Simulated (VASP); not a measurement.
Here is a VASP 6.6.1 calculation.

Contents of INCAR:

```
PREC     = Accurate       # precision mode
ENCUT    = 520            # plane-wave cutoff, eV
EDIFF    = 1E-6           # SCF threshold, eV
ISMEAR   = 0              # smearing method
SIGMA    = 0.15           # smearing width, eV
LREAL    = F              # projectors in reciprocal space
LASPH    = T              # aspherical terms in the spheres
NELM     = 100            # most SCF steps
ALGO     = Normal         # electronic algorithm
ISIF     = 2              # what is computed and relaxed
LWAVE    = F              # write WAVECAR
LCHARG   = F              # write CHGCAR
GGA      = PE             # functional
NBANDS   = 55             # bands
```

The input KPOINTS:

```
Automatic mesh
0
Gamma
  3 3 1
```

Contents of POSCAR:

```
In2Te2O
1.0
    4.1850147070      0.0000000000      0.0000000000
    0.0000000000      4.1850147070      0.0000000000
    0.0000000000      0.0000000000     14.6099519233
In Te O
4 4 2
Direct
    0.5000000000      0.0000000000      0.6196569270
    0.0000000000      0.5000000000      0.9346695576
    0.5000000000      0.0000000000      0.0653304424
    0.0000000000      0.5000000000      0.3803430730
    0.5000000000      0.0000000000      0.8119388824
    0.0000000000      0.5000000000      0.5867783810
    0.0000000000      0.5000000000      0.1880611176
    0.5000000000      0.0000000000      0.4132216190
    0.5000000000      0.5000000000      0.0000000000
    0.0000000000      0.0000000000      0.0000000000
```

Potentials or basis: VASP PAW PBE potentials, release 64 (In_d, Te, O).

Launch:

```sh
$ cat potpaw_PBE.64/In_d/POTCAR potpaw_PBE.64/Te/POTCAR potpaw_PBE.64/O/POTCAR > POTCAR
$ mpirun -np 1 vasp_std > vasp.out
```

Estimate the largest force.

0.023 eV/Å.

Estimate the band gap on the k mesh.

zero (bands 44 and 45 overlap by 0.19 eV).

What does it give for the pressure?

0.1 GPa.

Forces on the atoms (eV/Å):
```
In   0.000  0.000 -0.004
In   0.000  0.000 -0.023
In   0.000  0.000  0.023
In   0.000  0.000  0.004
Te   0.000  0.000  0.001
Te   0.000  0.000  0.005
Te   0.000  0.000 -0.001
Te   0.000  0.000 -0.005
O    0.000  0.000  0.000
O    0.000  0.000  0.000
```

Caveat: the k points lie up to 0.50 Å⁻¹ apart; semilocal functionals underestimate gaps, and a narrow one can read as zero; spin-orbit coupling is left out, which moves the levels of the heavy elements.

Cost: the PBE single point behind this (10 atoms in its input) took 2.2 min of wall time on one MPI rank of Intel Xeon 8259CL. The host was shared, so the time is rough.
